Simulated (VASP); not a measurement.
# CdS (F-43m) in VASP: a series of runs

CdS is run at these levels: r2SCAN; tasks: single point.

Program: VASP 6.6.1. These are calculated values, not measurements. Logs are shortened: lines on timing, memory, paths and dates and some standing lists are left out, and cuts for length are marked.

## Step 1: The cell of the first run

The structure is cubic, space group F-43m (No. 216). Conventional cell: a = 5.878 Å, b = 5.878 Å, c = 5.878 Å, α = 90.00°, β = 90.00°, γ = 90.00°. Cd (site symmetry -43m) has 4 S at 2.55 Å within 3.4 Å. Within 3.4 Å of S (site symmetry -43m) lie 4 Cd at 2.55 Å.

## Step 2: Single point, r2SCAN

Input file POSCAR:

```
CdS
1.0
    0.0000000000      2.9392148419      2.9392148419
    2.9392148419      0.0000000000      2.9392148419
    2.9392148419      2.9392148419      0.0000000000
Cd S
1 1
Direct
    0.0000000000      0.0000000000      0.0000000000
    0.2500000000      0.2500000000      0.2500000000
```

Input file INCAR.step1:

```
SYSTEM = CdS
PREC = Accurate
ENCUT = 700
ISMEAR = 0
SIGMA = 0.01
LREAL = .False.
LASPH = .True.
NELM = 120
NBANDS = 20
GGA = PE
ALGO = Normal
EDIFF = 1E-5
LWAVE = .True.
LCHARG = .False.
GGA_COMPAT = .False.
```

Input file INCAR.step2:

```
SYSTEM = CdS
PREC = Accurate
ENCUT = 700
EDIFF = 1E-6
ISMEAR = 0
SIGMA = 0.01
LREAL = .False.
LASPH = .True.
NELM = 120
ALGO = Normal
ISIF = 2
LWAVE = .False.
LCHARG = .False.
METAGGA = R2SCAN
LMIXTAU = .True.
NBANDS = 20
ISTART = 1
GGA_COMPAT = .False.
```

Input file KPOINTS:

```
Automatic mesh
0
Gamma
  6 6 6
  0 0 0
```

Potentials or basis: VASP PAW PBE potentials, release 64 (Cd_sv_GW, S).

Run with:

```console
$ cat potpaw_PBE.64/Cd_sv_GW/POTCAR potpaw_PBE.64/S/POTCAR > POTCAR
$ cp INCAR.step1 INCAR
$ mpirun -np 1 vasp_std > vasp.out
$ cp INCAR.step2 INCAR
$ mpirun -np 1 vasp_std > vasp.out
```

OUTCAR:

```text
SYSTEM = CdS
   PREC = Accurate
   ENCUT = 700
   EDIFF = 1E-6
   ISMEAR = 0
   LREAL = .False.
   LASPH = .True.
   NELM = 120
   ISIF = 2
   METAGGA = R2SCAN
   ISTART = 1

 ion  position               nearest neighbor table
   1  0.000  0.000  0.000-   2 2.55   2 2.55   2 2.55   2 2.55
   2  0.250  0.250  0.250-   1 2.55   1 2.55   1 2.55   1 2.55

  LATTYP: Found a face centered cubic cell.
 ALAT       =     5.8784296838

  Lattice vectors:

 A1 = (   0.0000000000,   2.9392148419,   2.9392148419)
 A2 = (   2.9392148419,   0.0000000000,   2.9392148419)
 A3 = (   2.9392148419,   2.9392148419,   0.0000000000)

Analysis of symmetry for initial positions (statically):
=====================================================================
 Subroutine PRICEL returns:
 Original cell was already a primitive cell.

 Routine SETGRP: Setting up the symmetry group for a
 face centered cubic supercell.

 Subroutine GETGRP returns: Found 24 space group operations
 (whereof 24 operations were pure point group operations)
 out of a pool of 48 trial point group operations.

The static configuration has the point symmetry T_d .

Analysis of symmetry for dynamics (positions and initial velocities):
=====================================================================
 Subroutine PRICEL returns:
 Original cell was already a primitive cell.

 Routine SETGRP: Setting up the symmetry group for a
 face centered cubic supercell.

 Subroutine GETGRP returns: Found 24 space group operations
 (whereof 24 operations were pure point group operations)
 out of a pool of 48 trial point group operations.

The dynamic configuration has the point symmetry T_d .

 Subroutine INISYM returns: Found 24 space group operations
 (whereof 24 operations are pure point group operations),
 and found     1 'primitive' translations

----------------------------------------------------------------------------------------

                                     Primitive cell

  volume of cell :      50.7837

  direct lattice vectors                    reciprocal lattice vectors
     0.000000000  2.939214842  2.939214842    -0.170113458  0.170113458  0.170113458
     2.939214842  0.000000000  2.939214842     0.170113458 -0.170113458  0.170113458
     2.939214842  2.939214842  0.000000000     0.170113458  0.170113458 -0.170113458

  length of vectors
     4.156677492  4.156677492  4.156677492     0.294645152  0.294645152  0.294645152

  position of ions in fractional coordinates (direct lattice)
     0.000000000  0.000000000  0.000000000
     0.250000000  0.250000000  0.250000000

  ion indices of the primitive-cell ions
   primitive index   ion index
                 1           1
                 2           2

----------------------------------------------------------------------------------------

 KPOINTS: Automatic mesh

Automatic generation of k-mesh.
 Grid dimensions read from file:
 generate k-points for:    6    6    6

 Generating k-lattice:

  Cartesian coordinates                     Fractional coordinates (reciprocal lattice)
    -0.028352243  0.028352243  0.028352243     0.166666667  0.000000000  0.000000000
     0.028352243 -0.028352243  0.028352243     0.000000000  0.166666667  0.000000000
     0.028352243  0.028352243 -0.028352243     0.000000000  0.000000000  0.166666667

  Length of vectors
     0.049107525  0.049107525  0.049107525

  Shift w.r.t. Gamma in fractional coordinates (k-lattice)
     0.000000000  0.000000000  0.000000000

 Subroutine IBZKPT returns following result:
 ===========================================

 Found     16 irreducible k-points:

 Following reciprocal coordinates:
            Coordinates               Weight
  0.000000  0.000000  0.000000      1.000000
  0.166667  0.000000  0.000000      8.000000
  0.333333  0.000000  0.000000      8.000000
  0.500000  0.000000  0.000000      4.000000
  0.166667  0.166667  0.000000      6.000000
  0.333333  0.166667  0.000000     24.000000
[... 8 lines left out ...]
 -0.333333  0.333333  0.166667     24.000000
 -0.333333  0.500000  0.166667     12.000000
   k-points           NKPTS =     16   k-points in BZ     NKDIM =     16   number of bands    NBANDS=     20
   number of dos      NEDOS =    301   number of ions     NIONS =      2
   total plane-waves  NPLWV =  46656
   dimension x,y,z NGX =    36 NGY =   36 NGZ =   36
   dimension x,y,z NGXF=    72 NGYF=   72 NGZF=   72
   ions per type =               1   1
   NGX,Y,Z   is equivalent  to a cutoff of  14.40, 14.40, 14.40 a.u.
   NGXF,Y,Z  is equivalent  to a cutoff of  28.80, 28.80, 28.80 a.u.
 SYSTEM =  CdS
   PREC   = accura    normal or accurate (medium, high low for compatibility)
   ISTART =      1    job   : 0-new  1-cont  2-samecut
   ICHARG =      0    charge: 1-file 2-atom 10-const
   ISPIN  =      1    spin polarized calculation?
   LNONCOLLINEAR =      F non collinear calculations
   LSORBIT =      F    spin-orbit coupling
   LASPH  =      T    aspherical Exc in radial PAW
   ENCUT  =  700.0 eV  51.45 Ry    7.17 a.u.   8.97  8.97  8.97*2*pi/ulx,y,z
   NELM   =    120;   NELMIN=  2; NELMDL=  0     # of ELM steps
   EDIFF  = 0.1E-05   stopping-criterion for ELM
   LREAL  =      F    real-space projection
   EDIFFG = 0.1E-04   stopping-criterion for IOM
   NSW    =      0    number of steps for IOM
   IBRION =     -1    ionic relax: 0-MD 1-quasi-New 2-CG
   NFREE  =      0    steps in history (QN), initial steepest desc. (CG)
   ISIF   =      2    stress and relaxation
   ISYM   =      2    0-nonsym 1-usesym 2-fastsym
   POTIM  = 0.5000    time-step for ionic-motion
   TEBEG  =    0.0;   TEEND  =   0.0 temperature during run
   PSTRESS=    0.0 pullay stress
   NELECT =      26.0000    total number of electrons
   NUPDOWN=      -1.0000    fix difference up-down
   EMIN   =  10.00;   EMAX   =-10.00  energy-range for DOS
   EFERMI =   0.00;   METHOD = LEGACY
   ISMEAR =     0;   SIGMA  =   0.01  broadening in eV -4-tet -1-fermi 0-gaus
   EFERMI_NEDOS =   21; number of points for ismear=-14 and -15
   IALGO  =     38    algorithm
   IMIX   =      4    mixing-type and parameters
     AMIX     =   0.40;   BMIX     =  1.00
     AMIX_MAG =   1.60;   BMIX_MAG =  1.00
  volume/ion in A,a.u.               =      25.39       171.35
  Fermi-wavevector in a.u.,A,eV,Ry     =   1.309658  2.474895 23.336774  1.715204
  Thomas-Fermi vector in A             =   2.440242
   LORBIT       =      0    0 simple, 1 ext, 2 COOP (PROOUT), +10 PAW based schemes
   METAGGA = R2SCAN    functional components
   LHFCALC =     F    Hartree Fock is set to
   AEXX    =    0.0000 exact exchange contribution
   IVDW    =     0    specifies the selected vdW correction
   LEPSILON=     F    determine dielectric tensor
   LRPA    =     F    only Hartree local field effects (RPA)
 non-spin polarized calculation
 Gauss-broadening in eV      SIGMA  =   0.01
  energy-cutoff  :      700.00
  volume of cell :       50.78
 maximum number of plane-waves:      2158
   NGX = 17   NGY = 17   NGZ = 17

 number of electron      26.0000001 magnetization

 Free energy of the ion-electron system (eV)
  ---------------------------------------------------
  ext. energy  EPLUGINS =         0.00000000
  ---------------------------------------------------
  free energy    TOTEN  =       -29.74797039 eV

  energy without entropy =      -29.74797039  energy(sigma->0) =      -29.74797039

 E-fermi :   2.6950     XC(G=0):  -9.7359

 val. band max:        2.3508856396   @ k =   0.0000   0.0000   0.0000
 cond. band min:       3.8935029857   @ k =   0.0000   0.0000   0.0000
 fundamental gap:      1.5426173461
 Fermi energy:         2.6950162620

 k-point     1 :       0.0000    0.0000    0.0000
  band No.  band energies     occupation
      1    -101.7235      2.00000
      2     -61.8821      2.00000
      3     -61.8821      2.00000
      4     -61.8821      2.00000
      5     -10.3642      2.00000
      6      -5.5637      2.00000
[... 12 lines left out ...]
     19      14.3418      0.00000
     20      14.3418      0.00000

 k-point     2 :       0.1667    0.0000    0.0000
  band No.  band energies     occupation
      1    -101.7235      2.00000
      2     -61.8822      2.00000
      3     -61.8821      2.00000
      4     -61.8821      2.00000
      5     -10.2624      2.00000
      6      -5.5269      2.00000
[... 12 lines left out ...]
     19      13.5024      0.00000
     20      14.5440      0.00000

 k-point     3 :       0.3333    0.0000    0.0000
  band No.  band energies     occupation
      1    -101.7235      2.00000
      2     -61.8825      2.00000
      3     -61.8821      2.00000
      4     -61.8821      2.00000
      5     -10.0582      2.00000
      6      -5.4660      2.00000
[... 12 lines left out ...]
     19      13.9425      0.00000
     20      13.9425      0.00000

 k-point     4 :       0.5000    0.0000    0.0000
  band No.  band energies     occupation
      1    -101.7235      2.00000
      2     -61.8826      2.00000
      3     -61.8822      2.00000
      4     -61.8822      2.00000
      5      -9.9568      2.00000
      6      -5.4443      2.00000
[... 12 lines left out ...]
     19      15.4019      0.00000
     20      15.4019      0.00000

 k-point     5 :       0.1667    0.1667    0.0000
  band No.  band energies     occupation
      1    -101.7235      2.00000
      2     -61.8822      2.00000
      3     -61.8821      2.00000
      4     -61.8821      2.00000
      5     -10.2289      2.00000
      6      -5.4889      2.00000
[... 12 lines left out ...]
     19      14.5021      0.00000
     20      16.2134      0.00000
[... 169 lines left out ...]
      6      -5.3338      2.00000
[... 12 lines left out ...]
     19      15.1317      0.00000
     20      16.3227      0.00000

 k-point    14 :       0.5000    0.3333    0.1667
  band No.  band energies     occupation
      1    -101.7235      2.00000
      2     -61.8825      2.00000
      3     -61.8823      2.00000
      4     -61.8822      2.00000
      5      -9.9280      2.00000
      6      -5.3768      2.00000
[... 12 lines left out ...]
     19      15.8868      0.00000
     20      16.1289      0.00000

 k-point    15 :      -0.3333    0.3333    0.1667
  band No.  band energies     occupation
      1    -101.7235      2.00000
      2     -61.8825      2.00000
      3     -61.8824      2.00000
      4     -61.8822      2.00000
      5      -9.8635      2.00000
      6      -5.3694      2.00000
[... 12 lines left out ...]
     19      15.3129      0.00000
     20      16.2105      0.00000

 k-point    16 :      -0.3333    0.5000    0.1667
  band No.  band energies     occupation
      1    -101.7235      2.00000
      2     -61.8826      2.00000
      3     -61.8824      2.00000
      4     -61.8823      2.00000
      5      -9.8320      2.00000
      6      -5.3302      2.00000
[... 12 lines left out ...]
     19      16.0944      0.00000
     20      16.1344      0.00000

------------------------ aborting loop because EDIFF is reached ----------------------------------------

  FORCE on cell =-STRESS in cart. coord.  units (eV):
  Direction    XX          YY          ZZ          XY          YZ          ZX
  --------------------------------------------------------------------------------------
  -------------------------------------------------------------------------------------
  Total       -0.0245358     -0.0245358     -0.0245358      0.0000000     -0.0000000      0.0000000
  in kB       -0.7740810     -0.7740810     -0.7740810      0.0000000     -0.0000000      0.0000000
  external PRESSURE =      -0.7740810 kB  Pullay stress =       0.0000000 kB

 VOLUME and BASIS-vectors are now :
 -----------------------------------------------------------------------------
  energy-cutoff  :      700.00
  volume of cell :       50.78
      direct lattice vectors                 reciprocal lattice vectors
     0.000000000  2.939214842  2.939214842    -0.170113458  0.170113458  0.170113458
     2.939214842  0.000000000  2.939214842     0.170113458 -0.170113458  0.170113458
     2.939214842  2.939214842  0.000000000     0.170113458  0.170113458 -0.170113458

 POSITION                                       TOTAL-FORCE (eV/Angst)
 -----------------------------------------------------------------------------------
      0.00000      0.00000      0.00000        -0.000000     -0.000000     -0.000000
      1.46961      1.46961      1.46961         0.000000      0.000000      0.000000
 -----------------------------------------------------------------------------------
    total drift:                               -0.000000     -0.000000     -0.000000

  FREE ENERGIE OF THE ION-ELECTRON SYSTEM (eV)
  ---------------------------------------------------
  free  energy   TOTEN  =       -29.7479703928 eV

  energy  without entropy=      -29.7479703928  energy(sigma->0) =      -29.74797039
```

Wall time 2.4 min (1 thread of AMD EPYC 7R43 (Zen 3), shared host); peak memory 0.19 GiB.

Results:

| Item | Value |
| --- | --- |
| Free energy | -29.7480 eV |
| Pressure | -0.1 GPa |
| Band gap on the k mesh | 1.54 eV |

Caveat: the structure was generated, so it needn't be the stable form of CdS; the PAW data sets were made with another functional, which shifts forces and pressure a little.

## Step 3: Single point, r2SCAN (26.92 Å³/atom)

This run uses another cell than the first one, of 26.92 Å³/atom.

Input file POSCAR:

```
CdS
1.0
    0.0000000000      2.9968611407      2.9968611407
    2.9968611407      0.0000000000      2.9968611407
    2.9968611407      2.9968611407      0.0000000000
Cd S
1 1
Direct
    0.0000000000      0.0000000000      0.0000000000
    0.2500000000      0.2500000000      0.2500000000
```

INCAR.step1 is that of step 2.

INCAR.step2 is that of step 2.

KPOINTS is that of step 2.

Potentials or basis: VASP PAW PBE potentials, release 64 (Cd_sv_GW, S).

Run with:

```console
$ cat potpaw_PBE.64/Cd_sv_GW/POTCAR potpaw_PBE.64/S/POTCAR > POTCAR
$ cp INCAR.step1 INCAR
$ mpirun -np 1 vasp_std > vasp.out
$ cp INCAR.step2 INCAR
$ mpirun -np 1 vasp_std > vasp.out
```

It took 2.4 min on 1 thread of AMD EPYC 7R13 (Zen 3), shared host; peak memory 0.24 GiB.

It converged, with:

```yaml
Free_energy: -29.7156 eV
Pressure: -3.2 GPa
Band_gap_on_the_k_mesh: 1.41 eV
```

Levels at points of the mesh, in eV from the valence-band top:
```tsv
k point	band 11	band 12	band 13	band 14	band 15	band 16
(0.00, 0.00, 0.00)	0.00	0.00	0.00	1.41	7.09	7.09
(0.50, 0.00, 0.00)	-3.96	-0.65	-0.65	3.34	7.48	7.48
(0.50, 0.50, 0.00)	-3.61	-1.64	-1.64	3.97	4.65	9.39
```

Caveat: the cell stands under tension; the structure was generated, so it needn't be the stable form of CdS; the PAW data sets were made with another functional, which shifts forces and pressure a little.
